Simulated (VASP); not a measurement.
# Ca2Sn2N (Pmm2) in VASP: single point with PBE

Aim: the single point of Ca2Sn2N with PBE.

Everything below comes from runs of VASP 6.6.1. Logs are shortened: lines on timing, memory, paths and dates and some standing lists are left out, and cuts for length are marked.

### Step 1. The cell of the first run

Symmetry: Pmm2, No. 25, orthorhombic system. The conventional cell has a = 3.387 Å, b = 6.703 Å, c = 5.161 Å, α = 90.00°, β = 90.00°, γ = 90.00°. Ca (site symmetry m) has 2 N at 2.36 Å and 1 Ca at 3.20 Å within 3.2 Å. Within 2.8 Å of Sn (site symmetry mm2) lie 1 N at 2.14 Å. Within 4.5 Å of Sn (site symmetry mm2) lie 4 Sn at 3.35 to 3.39 Å and 8 Ca at 3.52 to 3.58 Å and 4 N at 4.04 to 4.44 Å. N (site symmetry mm2) has 1 Sn at 2.14 Å and 4 Ca at 2.36 Å within 2.8 Å.

The cell was generated, and may not be a known phase.

### Step 2. Single point, PBE

Input file INCAR:

```
SYSTEM = Ca2Sn2N
PREC = Accurate
ENCUT = 520
EDIFF = 1E-6
ISMEAR = 0
SIGMA = 0.1
LREAL = .False.
LASPH = .True.
NELM = 60
ALGO = Normal
ISIF = 2
LWAVE = .False.
LCHARG = .False.
GGA = PE
NBANDS = 34
```

Input file KPOINTS:

```
regular mesh
0
Gamma
  10 6 6
  0 0 0
```

Input file POSCAR:

```
Ca2Sn2N
1.0
    3.3868747674      0.0000000000      0.0000000000
    0.0000000000      6.7033582396      0.0000000000
    0.0000000000      0.0000000000      5.1611860567
Ca Sn N
2 2 1
Direct
    0.0000000000      0.7613400258      0.9599037525
    0.0000000000      0.2386599742      0.9599037525
    0.5000000000      0.0000000000      0.4730295773
    0.5000000000      0.5000000000      0.4511519776
    0.5000000000      0.0000000000      0.8870488202
```

Potentials or basis: VASP PAW PBE potentials, release 64 (Ca_sv, Sn_d, N).

Launch:

```sh
$ cat potpaw_PBE.64/Ca_sv/POTCAR potpaw_PBE.64/Sn_d/POTCAR potpaw_PBE.64/N/POTCAR > POTCAR
$ mpirun -np 1 vasp_std > vasp.out
```

OUTCAR:

```text
SYSTEM = Ca2Sn2N
   PREC = Accurate
   ENCUT = 520
   EDIFF = 1E-6
   ISMEAR = 0
   LREAL = .False.
   LASPH = .True.
   NELM = 60
   ISIF = 2
   GGA = PE

 ion  position               nearest neighbor table
   1  0.000  0.761  0.960-   5 2.36   5 2.36   3 3.43   3 3.43
   2  0.000  0.239  0.960-   5 2.36   5 2.36   3 3.43   3 3.43
   3  0.500  0.000  0.473-   5 2.14   4 3.35   4 3.35   2 3.43   1 3.43   1 3.43   2 3.43
   4  0.500  0.500  0.451-   3 3.35   3 3.35
   5  0.500  0.000  0.887-   3 2.14   2 2.36   1 2.36   1 2.36   2 2.36

  LATTYP: Found a simple orthorhombic cell.
 ALAT       =     3.3868747674
 B/A-ratio  =     1.5238786230
 C/A-ratio  =     1.9792164458

  Lattice vectors:

 A1 = (  -3.3868747674,   0.0000000000,   0.0000000000)
 A2 = (   0.0000000000,   0.0000000000,   5.1611860567)
 A3 = (   0.0000000000,   6.7033582396,   0.0000000000)

Analysis of symmetry for initial positions (statically):
=====================================================================
 Subroutine PRICEL returns:
 Original cell was already a primitive cell.

 Routine SETGRP: Setting up the symmetry group for a
 simple orthorhombic supercell.

 Subroutine GETGRP returns: Found  4 space group operations
 (whereof  4 operations were pure point group operations)
 out of a pool of  8 trial point group operations.

The static configuration has the point symmetry C_2v.

Analysis of symmetry for dynamics (positions and initial velocities):
=====================================================================
 Subroutine PRICEL returns:
 Original cell was already a primitive cell.

 Routine SETGRP: Setting up the symmetry group for a
 simple orthorhombic supercell.

 Subroutine GETGRP returns: Found  4 space group operations
 (whereof  4 operations were pure point group operations)
 out of a pool of  8 trial point group operations.

The dynamic configuration has the point symmetry C_2v.

 Subroutine INISYM returns: Found  4 space group operations
 (whereof  4 operations are pure point group operations),
 and found     1 'primitive' translations

----------------------------------------------------------------------------------------

                                     Primitive cell

  volume of cell :     117.1767

  direct lattice vectors                    reciprocal lattice vectors
     3.386874767  0.000000000  0.000000000     0.295257448  0.000000000  0.000000000
[... 93 lines left out ...]
   LREAL  =      F    real-space projection
   EDIFFG = 0.1E-04   stopping-criterion for IOM
   NSW    =      0    number of steps for IOM
   IBRION =     -1    ionic relax: 0-MD 1-quasi-New 2-CG
   NFREE  =      0    steps in history (QN), initial steepest desc. (CG)
   ISIF   =      2    stress and relaxation
   ISYM   =      2    0-nonsym 1-usesym 2-fastsym
   POTIM  = 0.5000    time-step for ionic-motion
   TEBEG  =    0.0;   TEEND  =   0.0 temperature during run
   PSTRESS=    0.0 pullay stress
   NELECT =      53.0000    total number of electrons
   NUPDOWN=      -1.0000    fix difference up-down
   EMIN   =  10.00;   EMAX   =-10.00  energy-range for DOS
   EFERMI =   0.00;   METHOD = LEGACY
   ISMEAR =     0;   SIGMA  =   0.10  broadening in eV -4-tet -1-fermi 0-gaus
   EFERMI_NEDOS =   21; number of points for ismear=-14 and -15
   IALGO  =     38    algorithm
   IMIX   =      4    mixing-type and parameters
     AMIX     =   0.40;   BMIX     =  1.00
     AMIX_MAG =   1.60;   BMIX_MAG =  1.00
  volume/ion in A,a.u.               =      23.44       158.15
  Fermi-wavevector in a.u.,A,eV,Ry     =   1.256666  2.374754 21.486438  1.579209
  Thomas-Fermi vector in A             =   2.390363
   LORBIT       =      0    0 simple, 1 ext, 2 COOP (PROOUT), +10 PAW based schemes
   GGA     = PE    functional components
   LHFCALC =     F    Hartree Fock is set to
   AEXX    =    0.0000 exact exchange contribution
   IVDW    =     0    specifies the selected vdW correction
   LEPSILON=     F    determine dielectric tensor
   LRPA    =     F    only Hartree local field effects (RPA)
 non-spin polarized calculation
 Gauss-broadening in eV      SIGMA  =   0.10
  energy-cutoff  :      520.00
  volume of cell :      117.18
 maximum number of plane-waves:      3196
 NGX is ok and might be reduce to    28

 number of electron      53.0000008 magnetization

 Free energy of the ion-electron system (eV)
  ---------------------------------------------------
  ext. energy  EPLUGINS =         0.00000000
  ---------------------------------------------------
  free energy    TOTEN  =       -22.79126562 eV

  energy without entropy =      -22.78721055  energy(sigma->0) =      -22.78923809

 E-fermi :   5.4185     XC(G=0):  -9.7734

 val. band max:        5.4154861253   @ k =   0.1000   0.5000   0.0000
 cond. band min:       5.4398411979   @ k =   0.0000   0.5000   0.3333
 fundamental gap:      0.0243550725
 Fermi energy:         5.4184618979

 k-point     1 :       0.0000    0.0000    0.0000
  band No.  band energies     occupation
      1     -34.9987      2.00000
      2     -34.9579      2.00000
      3     -16.3552      2.00000
      4     -16.1416      2.00000
      5     -16.1282      2.00000
      6     -15.9319      2.00000
[... 877 lines left out ...]
     33       8.5389      0.00000
     34       8.9421      0.00000

 [... further k-points ...]

------------------------ aborting loop because EDIFF is reached ----------------------------------------

  FORCE on cell =-STRESS in cart. coord.  units (eV):
  Direction    XX          YY          ZZ          XY          YZ          ZX
  --------------------------------------------------------------------------------------
  -------------------------------------------------------------------------------------
  Total        0.1529363      0.1061237      0.0337856      0.0000000      0.0000000      0.0000000
  in kB        2.0911247      1.4510486      0.4619570      0.0000000      0.0000000      0.0000000
  external PRESSURE =       1.3347101 kB  Pullay stress =       0.0000000 kB

 VOLUME and BASIS-vectors are now :
 -----------------------------------------------------------------------------
  energy-cutoff  :      520.00
  volume of cell :      117.18
      direct lattice vectors                 reciprocal lattice vectors
     3.386874767  0.000000000  0.000000000     0.295257448  0.000000000  0.000000000
     0.000000000  6.703358240  0.000000000     0.000000000  0.149178958  0.000000000
     0.000000000  0.000000000  5.161186057     0.000000000  0.000000000  0.193753914

 POSITION                                       TOTAL-FORCE (eV/Angst)
 -----------------------------------------------------------------------------------
      0.00000      5.10353      4.95424         0.000000     -0.034969      0.009695
      0.00000      1.59982      4.95424         0.000000      0.034969      0.009695
      1.69344      0.00000      2.44139        -0.000000      0.000000     -0.019791
      1.69344      3.35168      2.32848        -0.000000      0.000000      0.002889
      1.69344      0.00000      4.57822        -0.000000      0.000000     -0.002488
 -----------------------------------------------------------------------------------
    total drift:                                0.000000     -0.000000      0.000494

  FREE ENERGIE OF THE ION-ELECTRON SYSTEM (eV)
  ---------------------------------------------------
  free  energy   TOTEN  =       -22.7912656226 eV

  energy  without entropy=      -22.7872105542  energy(sigma->0) =      -22.78923809
```

It took 7.3 min on 1 thread of Oxide Virtual Turin-like, shared host; peak memory 0.44 GiB.

Results:

```yaml
Free_energy: -22.7913 eV
Pressure: 0.1 GPa
Largest_force: 0.036 eV/Å
Band_gap_on_the_k_mesh: zero (an odd number of electrons rules out a gap without spin polarisation)
```

Forces on the atoms (eV/Å):
```
Ca   0.000 -0.035  0.010
Ca   0.000  0.035  0.010
Sn   0.000  0.000 -0.020
Sn   0.000  0.000  0.003
N    0.000  0.000 -0.002
```

Stress tensor (GPa, compression positive):
```
0.21 0.00 0.00
0.00 0.15 0.00
0.00 0.00 0.05
```

Caveat: spin-orbit coupling is left out, which moves the levels of the heavy elements.

The gap in the log of VASP goes by the Fermi energy; the results here count the filled bands.